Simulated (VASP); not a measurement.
# V3Fe (Fm-3m) in VASP: single point with LDA

Aim: the single point of V3Fe with LDA.

Program: VASP 6.6.1. These are calculated values, not measurements. Logs are shortened: lines on timing, memory, paths and dates and some standing lists are left out, and cuts for length are marked.

### Step 1. The cell of the first run

The structure is cubic, space group Fm-3m (No. 225). Conventional cell: a = 5.798 Å, b = 5.798 Å, c = 5.798 Å, α = 90.00°, β = 90.00°, γ = 90.00°. V (site symmetry -43m) has 10 V at 2.51 to 2.90 Å and 4 Fe at 2.51 Å within 3.3 Å. V (site symmetry m-3m) has 8 V at 2.51 Å and 6 Fe at 2.90 Å within 3.3 Å. Within 3.3 Å of Fe (site symmetry m-3m) lie 14 V at 2.51 to 2.90 Å.

### Step 2. Single point, LDA, collinear spin, ferromagnetic start

Contents of INCAR:

```
PREC     = Accurate       # precision mode
ENCUT    = 600            # plane-wave cutoff, eV
EDIFF    = 1E-6           # SCF threshold, eV
ISMEAR   = -1             # smearing method
SIGMA    = 0.1            # smearing width, eV
LREAL    = F              # projectors in reciprocal space
LASPH    = T              # aspherical terms in the spheres
NELM     = 200            # most SCF steps
ALGO     = Normal         # electronic algorithm
ISIF     = 2              # what is computed and relaxed
LWAVE    = F              # write WAVECAR
LCHARG   = T              # write CHGCAR
ISPIN    = 2              # spin polarisation
MAGMOM   = 1.5 1.5 1.5 3.5 # initial moments
LORBIT   = 11             # projections on sites
LMAXMIX  = 4              # l up to which the mixer works
GGA      = CA             # functional
LELF     = T              # ELF
LVHAR    = T            
NBANDS   = 36             # bands
GGA_COMPAT= F
```

Contents of KPOINTS:

```
regular mesh
0
Gamma
  10 10 10
```

Contents of POSCAR:

```
V3Fe
1.0
    0.0000000000      2.8990600000      2.8990600000
    2.8990600000      0.0000000000      2.8990600000
    2.8990600000      2.8990600000      0.0000000000
V Fe
3 1
Direct
    0.2500000000      0.2500000000      0.2500000000
    0.7500000000      0.7500000000      0.7500000000
    0.5000000000      0.5000000000      0.5000000000
    0.0000000000      0.0000000000      0.0000000000
```

Potentials or basis: VASP PAW LDA potentials, release 64 (V_sv, Fe).

Launch:

```bash
$ cat potpaw_LDA.64/V_sv/POTCAR potpaw_LDA.64/Fe/POTCAR > POTCAR
$ mpirun -np 1 vasp_std > vasp.out
```

OUTCAR:

```text
PREC = Accurate
   ENCUT = 600
   EDIFF = 1E-6
   ISMEAR = -1
   LREAL = F
   LASPH = T
   NELM = 200
   ISIF = 2
   ISPIN = 2
   LORBIT = 11
   GGA = CA

 ion  position               nearest neighbor table
   1  0.250  0.250  0.250-   4 2.51   4 2.51   4 2.51   3 2.51   3 2.51   3 2.51   4 2.51   3 2.51
                             2 2.90   2 2.90   2 2.90   2 2.90   2 2.90   2 2.90
   2  0.750  0.750  0.750-   3 2.51   3 2.51   3 2.51   4 2.51   4 2.51   4 2.51   4 2.51   3 2.51
                             1 2.90   1 2.90   1 2.90   1 2.90   1 2.90   1 2.90
   3  0.500  0.500  0.500-   1 2.51   1 2.51   1 2.51   2 2.51   2 2.51   2 2.51   2 2.51   1 2.51
                             4 2.90   4 2.90   4 2.90   4 2.90   4 2.90   4 2.90
   4  0.000  0.000  0.000-   2 2.51   2 2.51   2 2.51   1 2.51   1 2.51   1 2.51   2 2.51   1 2.51
                             3 2.90   3 2.90   3 2.90   3 2.90   3 2.90   3 2.90

  LATTYP: Found a face centered cubic cell.
 ALAT       =     5.7981200000

  Lattice vectors:

 A1 = (   0.0000000000,   2.8990600000,   2.8990600000)
 A2 = (   2.8990600000,   0.0000000000,   2.8990600000)
 A3 = (   2.8990600000,   2.8990600000,   0.0000000000)

Analysis of symmetry for initial positions (statically):
=====================================================================
 Subroutine PRICEL returns:
 Original cell was already a primitive cell.

 Routine SETGRP: Setting up the symmetry group for a
 face centered cubic supercell.

 Subroutine GETGRP returns: Found 48 space group operations
 (whereof 48 operations were pure point group operations)
 out of a pool of 48 trial point group operations.

The static configuration has the point symmetry O_h .

Analysis of symmetry for dynamics (positions and initial velocities):
=====================================================================
 Subroutine PRICEL returns:
 Original cell was already a primitive cell.

 Routine SETGRP: Setting up the symmetry group for a
 face centered cubic supercell.

 Subroutine GETGRP returns: Found 48 space group operations
 (whereof 48 operations were pure point group operations)
 out of a pool of 48 trial point group operations.

The dynamic configuration has the point symmetry O_h .

Analysis of structural, dynamic, and magnetic symmetry:
=====================================================================
 Subroutine PRICEL returns:
 Original cell was already a primitive cell.

 Routine SETGRP: Setting up the symmetry group for a
 face centered cubic supercell.

 Subroutine GETGRP returns: Found 48 space group operations
 (whereof 48 operations were pure point group operations)
 out of a pool of 48 trial point group operations.

The overall configuration has the point symmetry O_h .

 Subroutine INISYM returns: Found 48 space group operations
 (whereof 48 operations are pure point group operations),
 and found     1 'primitive' translations

----------------------------------------------------------------------------------------

                                     Primitive cell

  volume of cell :      48.7306

  direct lattice vectors                    reciprocal lattice vectors
     0.000000000  2.899060000  2.899060000    -0.172469697  0.172469697  0.172469697
     2.899060000  0.000000000  2.899060000     0.172469697 -0.172469697  0.172469697
     2.899060000  2.899060000  0.000000000     0.172469697  0.172469697 -0.172469697

  length of vectors
     4.099889970  4.099889970  4.099889970     0.298726278  0.298726278  0.298726278

  position of ions in fractional coordinates (direct lattice)
     0.250000000  0.250000000  0.250000000
     0.750000000  0.750000000  0.750000000
     0.500000000  0.500000000  0.500000000
     0.000000000  0.000000000  0.000000000

  ion indices of the primitive-cell ions
   primitive index   ion index
                 1           1
                 2           2
                 3           3
                 4           4

----------------------------------------------------------------------------------------

 KPOINTS: regular mesh

Automatic generation of k-mesh.
 Grid dimensions read from file:
 generate k-points for:   10   10   10

 Generating k-lattice:

  Cartesian coordinates                     Fractional coordinates (reciprocal lattice)
    -0.017246970  0.017246970  0.017246970     0.100000000  0.000000000  0.000000000
     0.017246970 -0.017246970  0.017246970     0.000000000  0.100000000  0.000000000
     0.017246970  0.017246970 -0.017246970     0.000000000  0.000000000  0.100000000

  Length of vectors
     0.029872628  0.029872628  0.029872628

  Shift w.r.t. Gamma in fractional coordinates (k-lattice)
     0.000000000  0.000000000  0.000000000

 Subroutine IBZKPT returns following result:
 ===========================================

 Found     47 irreducible k-points:

 Following reciprocal coordinates:
            Coordinates               Weight
  0.000000  0.000000  0.000000      1.000000
  0.100000  0.000000  0.000000      8.000000
  0.200000  0.000000  0.000000      8.000000
  0.300000  0.000000  0.000000      8.000000
  0.400000  0.000000  0.000000      8.000000
  0.500000  0.000000  0.000000      4.000000
[... 16 lines left out ...]
  0.300000  0.300000  0.000000      6.000000
  0.400000  0.300000  0.000000     24.000000
 [... further k-points ...]
   k-points           NKPTS =     47   k-points in BZ     NKDIM =     47   number of bands    NBANDS=     36
   number of dos      NEDOS =    301   number of ions     NIONS =      4
   total plane-waves  NPLWV =  46656
   dimension x,y,z NGX =    36 NGY =   36 NGZ =   36
   dimension x,y,z NGXF=    72 NGYF=   72 NGZF=   72
   ions per type =               3   1
   NGX,Y,Z   is equivalent  to a cutoff of  14.60, 14.60, 14.60 a.u.
   NGXF,Y,Z  is equivalent  to a cutoff of  29.20, 29.20, 29.20 a.u.
 SYSTEM =  unknown system
   PREC   = accura    normal or accurate (medium, high low for compatibility)
   ISTART =      0    job   : 0-new  1-cont  2-samecut
   ICHARG =      2    charge: 1-file 2-atom 10-const
   ISPIN  =      2    spin polarized calculation?
   LNONCOLLINEAR =      F non collinear calculations
   LSORBIT =      F    spin-orbit coupling
   LASPH  =      T    aspherical Exc in radial PAW
   ENCUT  =  600.0 eV  44.10 Ry    6.64 a.u.   8.19  8.19  8.19*2*pi/ulx,y,z
   NELM   =    200;   NELMIN=  2; NELMDL= -5     # of ELM steps
   EDIFF  = 0.1E-05   stopping-criterion for ELM
   LREAL  =      F    real-space projection
   EDIFFG = 0.1E-04   stopping-criterion for IOM
   NSW    =      0    number of steps for IOM
   IBRION =     -1    ionic relax: 0-MD 1-quasi-New 2-CG
   NFREE  =      0    steps in history (QN), initial steepest desc. (CG)
   ISIF   =      2    stress and relaxation
   ISYM   =      2    0-nonsym 1-usesym 2-fastsym
   POTIM  = 0.5000    time-step for ionic-motion
   TEBEG  =    0.0;   TEEND  =   0.0 temperature during run
   PSTRESS=    0.0 pullay stress
   NELECT =      47.0000    total number of electrons
   NUPDOWN=      -1.0000    fix difference up-down
   EMIN   =  10.00;   EMAX   =-10.00  energy-range for DOS
   EFERMI =   0.00;   METHOD = LEGACY
   ISMEAR =    -1;   SIGMA  =   0.10  broadening in eV -4-tet -1-fermi 0-gaus
   EFERMI_NEDOS =   21; number of points for ismear=-14 and -15
   IALGO  =     38    algorithm
   IMIX   =      4    mixing-type and parameters
     AMIX     =   0.40;   BMIX     =  1.00
     AMIX_MAG =   1.60;   BMIX_MAG =  1.00
  volume/ion in A,a.u.               =      12.18        82.21
  Fermi-wavevector in a.u.,A,eV,Ry     =   1.617485  3.056603 35.596345  2.616258
  Thomas-Fermi vector in A             =   2.711902
   LORBIT       =     11    0 simple, 1 ext, 2 COOP (PROOUT), +10 PAW based schemes
   GGA     = CA    functional components
   LHFCALC =     F    Hartree Fock is set to
   AEXX    =    0.0000 exact exchange contribution
   IVDW    =     0    specifies the selected vdW correction
   LEPSILON=     F    determine dielectric tensor
   LRPA    =     F    only Hartree local field effects (RPA)
 spin polarized calculation
  energy-cutoff  :      600.00
  volume of cell :       48.73
 maximum number of plane-waves:      1660
 NGX is ok and might be reduce to    36

 number of electron      47.0000001 magnetization       0.0020947

 number of electron      47.0000001 magnetization      -0.0001873

 Free energy of the ion-electron system (eV)
  ---------------------------------------------------
  ext. energy  EPLUGINS =         0.00000000
  ---------------------------------------------------
  free energy    TOTEN  =       -39.91735047 eV

  energy without entropy =      -39.82213912  energy(sigma->0) =      -39.86974479

 E-fermi :   9.5487     XC(G=0): -13.6188

 val. band max:        9.5431902909   @ k =  -0.3000   0.1000   0.0000
 cond. band min:       9.5550414015   @ k =   0.2000   0.1000   0.0000
 fundamental gap:      0.0118511106
 Fermi energy:         9.5487132704

 spin component 1

 k-point     1 :       0.0000    0.0000    0.0000
  band No.  band energies     occupation
      1     -53.6905      1.00000
      2     -53.5544      1.00000
      3     -53.0960      1.00000
      4     -27.9864      1.00000
      5     -27.9864      1.00000
      6     -27.9864      1.00000
[... 27 lines left out ...]
     34      19.4956      0.00000
     35      19.4956      0.00000

 k-point     2 :       0.1000    0.0000    0.0000
  band No.  band energies     occupation
      1     -53.6849      1.00000
      2     -53.5562      1.00000
      3     -53.0999      1.00000
      4     -28.0447      1.00000
      5     -28.0165      1.00000
      6     -28.0165      1.00000
[... 27 lines left out ...]
     34      18.2555      0.00000
     35      19.2208      0.00000
[... 796 lines left out ...]
     34      15.2574      0.00000
     35      15.2574      0.00000

 k-point    24 :       0.4000    0.3000    0.0000
  band No.  band energies     occupation
      1     -53.6223      1.00000
      2     -53.5755      1.00000
      3     -53.1445      1.00000
      4     -28.2120      1.00000
      5     -28.2094      1.00000
      6     -28.0222      1.00000
[... 27 lines left out ...]
     34      14.3085      0.00000
     35      14.6182      0.00000

 [... further k-points ...]

 spin component 2

 k-point     1 :       0.0000    0.0000    0.0000
  band No.  band energies     occupation
      1     -53.6906      1.00000
      2     -53.5546      1.00000
      3     -53.0958      1.00000
      4     -27.9866      1.00000
      5     -27.9866      1.00000
      6     -27.9866      1.00000
[... 27 lines left out ...]
     34      19.4956      0.00000
     35      19.4956      0.00000

 k-point     2 :       0.1000    0.0000    0.0000
  band No.  band energies     occupation
      1     -53.6851      1.00000
      2     -53.5565      1.00000
      3     -53.0996      1.00000
      4     -28.0448      1.00000
      5     -28.0167      1.00000
      6     -28.0167      1.00000
[... 27 lines left out ...]
     34      18.2556      0.00000
     35      19.2208      0.00000
[... 796 lines left out ...]
     34      15.2575      0.00000
     35      15.2575      0.00000

 k-point    24 :       0.4000    0.3000    0.0000
  band No.  band energies     occupation
      1     -53.6225      1.00000
      2     -53.5757      1.00000
      3     -53.1442      1.00000
      4     -28.2122      1.00000
      5     -28.2096      1.00000
      6     -28.0225      1.00000
[... 27 lines left out ...]
     34      14.3085      0.00000
     35      14.6182      0.00000

 [... further k-points ...]

 [bands above 35 left out]

------------------------ aborting loop because EDIFF is reached ----------------------------------------

  FORCE on cell =-STRESS in cart. coord.  units (eV):
  Direction    XX          YY          ZZ          XY          YZ          ZX
  --------------------------------------------------------------------------------------
  -------------------------------------------------------------------------------------
  Total       -3.4266896     -3.4266896     -3.4266896      0.0000000      0.0000000      0.0000000
  in kB     -112.6636317   -112.6636317   -112.6636317      0.0000000      0.0000000      0.0000000
  external PRESSURE =    -112.6636317 kB  Pullay stress =       0.0000000 kB

 VOLUME and BASIS-vectors are now :
 -----------------------------------------------------------------------------
  energy-cutoff  :      600.00
  volume of cell :       48.73
      direct lattice vectors                 reciprocal lattice vectors
     0.000000000  2.899060000  2.899060000    -0.172469697  0.172469697  0.172469697
     2.899060000  0.000000000  2.899060000     0.172469697 -0.172469697  0.172469697
     2.899060000  2.899060000  0.000000000     0.172469697  0.172469697 -0.172469697

 POSITION                                       TOTAL-FORCE (eV/Angst)
 -----------------------------------------------------------------------------------
      1.44953      1.44953      1.44953         0.000000      0.000000      0.000000
      4.34859      4.34859      4.34859        -0.000000     -0.000000     -0.000000
      2.89906      2.89906      2.89906         0.000000      0.000000     -0.000000
      0.00000      0.00000      0.00000         0.000000      0.000000     -0.000000
 -----------------------------------------------------------------------------------
    total drift:                                0.000000      0.000000      0.000000

  FREE ENERGIE OF THE ION-ELECTRON SYSTEM (eV)
  ---------------------------------------------------
  free  energy   TOTEN  =       -39.9173504693 eV

  energy  without entropy=      -39.8221391190  energy(sigma->0) =      -39.86974479

 total charge

# of ion       s       p       d       tot
------------------------------------------
    1        2.353   6.254   3.118  11.725
    2        2.353   6.254   3.118  11.725
    3        2.352   6.216   3.272  11.839
    4        0.534   0.594   6.309   7.436
--------------------------------------------------
tot          7.592  19.317  15.817  42.727

 magnetization (x)

# of ion       s       p       d       tot
------------------------------------------
    1       -0.000  -0.000  -0.000  -0.000
    2       -0.000  -0.000  -0.000  -0.000
    3        0.000  -0.000   0.000   0.000
    4        0.000   0.000   0.000   0.000
--------------------------------------------------
tot         -0.000  -0.000   0.000   0.000
```

Run time: 3.1 min. Hardware: 1 thread of Intel Xeon (Emerald Rapids), shared host; peak memory 0.29 GiB.

What came out:

```yaml
Free_energy: -39.9174 eV
Pressure: -11.3 GPa
Net_moment: 0.00 μB per cell
Valence_electrons_inside_the_program's_atomic_spheres: V 11.72, 11.84 (each value once); Fe 7.44
```

Levels at points of the mesh, in eV from the Fermi level:
Spin up:
```tsv
k point	band 21	band 22	band 23	band 24	band 25	band 26	band 27	band 28
(0.00, 0.00, 0.00)	-1.77	-0.25	-0.25	-0.25	0.55	0.55	2.63	2.63
(0.50, 0.00, 0.00)	-1.97	-1.19	-1.19	-1.17	0.98	0.98	1.61	1.61
(0.50, 0.50, 0.00)	-0.19	-0.19	0.31	0.43	0.43	0.85	1.55	1.55
```
Spin down:
```csv
k point,band 21,band 22,band 23,band 24,band 25,band 26,band 27,band 28
"(0.00, 0.00, 0.00)",-1.77,-0.25,-0.25,-0.25,0.55,0.55,2.63,2.63
"(0.50, 0.00, 0.00)",-1.97,-1.19,-1.19,-1.17,0.98,0.98,1.61,1.61
"(0.50, 0.50, 0.00)",-0.19,-0.19,0.31,0.43,0.43,0.85,1.55,1.55
```

Caveat: the cell stands under tension; the moments typed at the start vanished in this run.
